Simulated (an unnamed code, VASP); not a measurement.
Two plane-wave programs on HfO2

Contents of POSCAR:

```
HfO2
1.0
    3.2321279696      0.0000000000      0.0000000000
   -1.6160639848      2.6591496834      0.0000000000
    0.0000000000      0.0000000000     29.2760023432
Hf O
1 2
Direct
    0.0000000000      0.0000000000      0.3074190217
    0.3370739757      0.6741479515      0.3415196757
    0.6629260243      0.3258520485      0.2733183677
```

File INCAR.step1:

```
SYSTEM = HfO2
PREC = Accurate ; ENCUT = 520
ISMEAR = 0 ; SIGMA = 0.01
LREAL = .False. ; LASPH = .True.
NELM = 60 ; LDIPOL = .True.
IDIPOL = 3 ; DIPOL = 0.5 0.5 0.307
NBANDS = 18 ; GGA = PE
ALGO = Normal ; EDIFF = 1E-4
LWAVE = .True. ; LCHARG = .False.
```

INCAR.step2

```
SYSTEM = HfO2
PREC = Accurate ; ENCUT = 520
EDIFF = 1E-7 ; ISMEAR = 0
SIGMA = 0.01 ; LREAL = .False.
LASPH = .True. ; NELM = 60
ALGO = Normal ; ISIF = 2
LWAVE = .False. ; LCHARG = .True.
LDIPOL = .True. ; IDIPOL = 3
DIPOL = 0.5 0.5 0.307 ; METAGGA = R2SCAN
LMIXTAU = .True. ; LELF = .True.
LVHAR = .True. ; LVACPOTAV = .True.
NBANDS = 18 ; ISTART = 1
```

The input KPOINTS:

```
Automatic mesh
0
Gamma
  12 12 1
  0 0 0
```

Input for the unnamed code:

```yaml
crystal:
  lattice:
    - [3.2321279696, 0.0, 0.0]
    - [-1.6160639848, 2.6591496834, 0.0]
    - [0.0, 0.0, 29.2760023432]
  atoms:
    - { symbol: Hf, position: [0.0, 0.0, 0.3074190217] }
    - { symbol: O, position: [0.3370739757, 0.6741479515, 0.3415196757] }
    - { symbol: O, position: [0.6629260243, 0.3258520485, 0.2733183677] }
  periodic: [true, true, false]
kpoints:
  mp_grid: { grid: [12, 12, 1] }
  band_path:
    path:
      - [0.0, 0.0, 0.0]
      - [0.5, 0.0, 0.0]
      - [0.3333333333, 0.3333333333, 0.0]
      - [0.3, 0.0, 0.0]
      - [0.119792, 0.192708, 0.0]
    npoints: 1
hamiltonian:
  xc: r2scan
scf:
  occupations: { method: fixed }
  n_extra_bands: 4
output:
  forces: true
  stress: true
  eigenvalues: true
  write_density: true
  write_potential: true
  elf: true
  volumetric_format: npy
```

Change from the starting cell: uniaxial_y strain -5.0%.

Alike in both runs: task single point; functional r2SCAN; k mesh 12 × 12 × 1; no spin polarisation.

|  | VASP | unnamed code |
| --- | --- | --- |
| version | VASP 6.6.1 | unnamed code |
| potentials or method | VASP PAW PBE potentials, release 64 (Hf_pv, O) | plane waves, PAW |
| plane-wave cutoff (eV) | 520 | 500 |
| occupations | gaussian, width 0.01 eV | fixed |
| valence electrons in the cell | 22 | 38 |

|  | VASP | unnamed code | unnamed code less VASP |
| --- | --- | --- | --- |
| gap on the k mesh at the Fermi level (eV) | 5.37 | 5.35 | -0.029 |
| rms of the force components (eV/Å) | 0.110 | 0.000 | -0.1096 |

VASP's potentials were made for PBE, not for r2SCAN. Atom by atom the forces differ by 0.110 eV/Å (rms over components). VASP's potentials hold 22 valence electrons a cell and the unnamed code's 38, so a difference there can come from the potentials and not from the codes. The unnamed code's warnings: xc potential rough in thin density.

Neither program's run includes spin-orbit coupling.

Cost of the runs:

- unnamed code: 23 s of wall time on 4 threads of an AMD EPYC (Zen 3), started by `dft run input.yaml --threads 4 --pin off --max-ram 5529MiB --backend cpu --events-out ev --progress --plain --runs-dir out`.

Each run was timed once on a host shared with other jobs, which can slow it. A run may also have computed things that aren't shown. The unnamed code was a development build.
